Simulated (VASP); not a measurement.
Wanted: the native input for a VASP 6.6.1 run.

```
Task                   : electric field gradients
Functional             : PBE
Potentials or basis    : VASP PAW PBE potentials, release 64 (Mo_sv)
Cutoff                 : 520 eV
k mesh                 : 16 × 16 × 16
Occupations            : fermi-dirac, width 0.03 eV
Spin                   : no spin polarisation
Dipole correction      : no
Further INCAR settings : ALGO = Normal; EDIFF = 1e-08; NBANDS = 13
```

The structure of Mo lies in POSCAR:

```
Mo
1.0
   -1.5586628247      1.5586628247      1.5586628247
    1.5586628247     -1.5586628247      1.5586628247
    1.5586628247      1.5586628247     -1.5586628247
Mo
1
Direct
    0.0000000000      0.0000000000      0.0000000000
```

This cell differs from its parent crystal: volume scaled by 0.96.

One way to write it, as run:

INCAR

```
SYSTEM = Mo
PREC = Accurate ; ENCUT = 520
EDIFF = 1E-8 ; ISMEAR = -1
SIGMA = 0.03 ; LREAL = .False.
LASPH = .True. ; NELM = 60
ALGO = Normal ; ISIF = 2
LWAVE = .False. ; LCHARG = .False.
GGA = PE ; LEFG = .True.
NBANDS = 13
```

KPOINTS

```
regular mesh
0
Gamma
  16 16 16
  0 0 0
```

Potentials or basis: VASP PAW PBE potentials, release 64 (Mo_sv).

Command:

```bash
$ cat potpaw_PBE.64/Mo_sv/POTCAR > POTCAR
$ mpirun -np 1 vasp_std > vasp.out
```

Results of the run:

```
Pressure               : 12.2 GPa
Band gap on the k mesh : zero (band 7 reaches 17.28 eV, above the bottom of band 8 at 11.69 eV)
```

Caveat: without QUAD_EFG the Cq values of the log hold for a quadrupole moment of 1 mb, not for the nuclei.

Run time: 14 s on 1 thread of Intel(R) Xeon(R) Platinum 8488C (Sapphire Rapids) (shared host), peak memory 0.14 GiB.
